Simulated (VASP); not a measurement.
Input of a VASP 6.6.1 run:

Contents of INCAR:

```
ALGO = Normal
EDIFF = 1E-6
ENCUT = 520
GGA = PE
ISIF = 2
ISMEAR = 0
ISPIN = 2
LASPH = T
LCHARG = T
LELF = T
LMAXMIX = 4
LORBIT = 11
LREAL = Auto
LVHAR = T
LWAVE = F
MAGMOM = 0 0 0 0 0 0 0 0 0.1 0.05 0.1 0.1 0.08 0.35 0.18 0.08 -0.01 0 0 0 0 0 0 0 0.02 0 -0.01 0 -0.01 -0.01 -0.01 -0.01 -0.01 0 0 0 0 0 0 0
NBANDS = 164
NELECT = 268.0
NELM = 150
NUPDOWN = 2.0
PREC = Accurate
SIGMA = 0.01
```

The input KPOINTS:

```
Automatic mesh
0
Gamma
  1 1 1
  0.25 0.25 0.25
```

File POSCAR:

```
Li8Nb8HO23
1.0
    2.5949501400      1.4981951600      4.6722232500
   -5.1899002700      2.9963903200      9.3444465000
    0.0000000000     -5.9927806400      9.3444465000
Li Nb O H
8 8 23 1
Direct
    0.7311028987      0.3446193076      0.3587788990
    0.2091707484      0.1191025050      0.1091186892
    0.7257776672      0.3549703957      0.8610033531
    0.2168158329      0.1128127623      0.6135734843
    0.7297329344      0.8613360212      0.3665552595
    0.2173515826      0.6081116605      0.1131575981
    0.7217297063      0.8557164538      0.8609343482
    0.2068044645      0.6103872500      0.6161984446
    0.9923466164      0.5015563897      0.5047192411
    0.5013284746      0.2499786034      0.2521503976
    0.9947162866      0.5049954462      1.0037356842
    0.5061781023      0.2491011189      0.7560975911
    0.9959381030      1.0027999030      0.5055019315
    0.5052033689      0.7661898729      0.2481913161
    1.0091175710      0.9993403498      1.0042887283
    0.5033319868      0.7482715951      0.7539963334
    0.2879946303      0.3247855213      0.4408476105
    0.6391957955      0.4434557516      0.1377891646
    0.8916820304      0.1389172992      0.3200437219
    0.3947694214      0.0680730008      0.3894571784
    0.7771128028      0.1943889481      0.0712713758
    0.1406773073      0.3841420234      0.1957561218
    0.2722951418      0.3221562602      0.9411873481
    0.6332651834      0.4495949758      0.6351814212
    0.8877599939      0.1466098767      0.8164942923
    0.3905640119      0.0690454778      0.8851592607
    0.7847315564      0.1904288269      0.5707424215
    0.1543416932      0.3917546992      0.6855423138
    0.2727062884      0.8201644540      0.4427907849
    0.6334625454      0.9499614993      0.1318845633
    0.8864072863      0.6345579741      0.3207629018
    0.7718705392      0.6864314146      0.0764034024
    0.1340272667      0.8876071681      0.1919537055
    0.2716696801      0.8211436901      0.9400689597
    0.6392452999      0.9439560666      0.6371365949
    0.8855788932      0.6405408231      0.8196760272
    0.3925965641      0.5671500122      0.8882111532
    0.7887840611      0.6923888003      0.5677761098
    0.1442592049      0.8826279157      0.6935897568
    0.3838365376      0.5735678858      0.3850125107
```

Potentials or basis: VASP PAW PBE potentials, release 64 (Li_sv, Nb_sv, O, H).

Launch:

```bash
$ cat potpaw_PBE.64/Li_sv/POTCAR potpaw_PBE.64/Nb_sv/POTCAR potpaw_PBE.64/O/POTCAR potpaw_PBE.64/H/POTCAR > POTCAR
$ mpirun -np 1 vasp_std > vasp.out
```

Task: Predict the largest force.

Result: 0.028 eV/Å.

Forces on the atoms (eV/Å):
```
Li  -0.001  0.001 -0.002
Li   0.000 -0.003 -0.004
Li   0.000  0.002 -0.002
Li   0.002  0.004 -0.004
Li  -0.003 -0.001 -0.004
Li  -0.001  0.004 -0.004
Li  -0.002  0.001 -0.002
Li   0.001  0.003 -0.004
Nb  -0.002  0.002  0.028
Nb   0.003  0.006  0.026
Nb   0.012 -0.001  0.017
Nb  -0.002  0.005  0.013
Nb   0.014  0.007  0.017
Nb  -0.003  0.003  0.004
Nb   0.001 -0.001  0.015
Nb   0.001  0.006  0.023
O   -0.006  0.011 -0.004
O    0.011 -0.005 -0.010
O   -0.010 -0.015 -0.004
O   -0.018  0.000 -0.007
O    0.011 -0.011 -0.013
O    0.005  0.010 -0.007
O   -0.012  0.011 -0.001
O    0.009 -0.004 -0.009
O   -0.001 -0.014 -0.002
O   -0.013 -0.004 -0.006
O    0.000 -0.014 -0.003
O    0.007  0.005 -0.006
O   -0.011  0.010 -0.004
O    0.017  0.000 -0.003
O   -0.010 -0.006 -0.006
O   -0.003 -0.014  0.004
O    0.017  0.015  0.004
O   -0.007  0.010 -0.004
O    0.011 -0.005 -0.007
O   -0.008 -0.011 -0.007
O   -0.011 -0.001 -0.008
O    0.003 -0.014 -0.004
O    0.003  0.009 -0.007
H   -0.003  0.002 -0.003
```

Caveat: the k points lie up to 1.14 Å⁻¹ apart, too coarse for converged energies, forces and pressures; the cell carries a net charge on a neutralising background, which shifts energy and pressure; the moment is held away from its start; the total moment is fixed, so each spin has its own Fermi level and the state may be an excited one.

The PBE single point behind this (40 atoms in its input) took 9 min (wall time) on one MPI rank of Intel Xeon Platinum 8559C (Emerald Rapids). The host was shared with other jobs, which can slow a run.
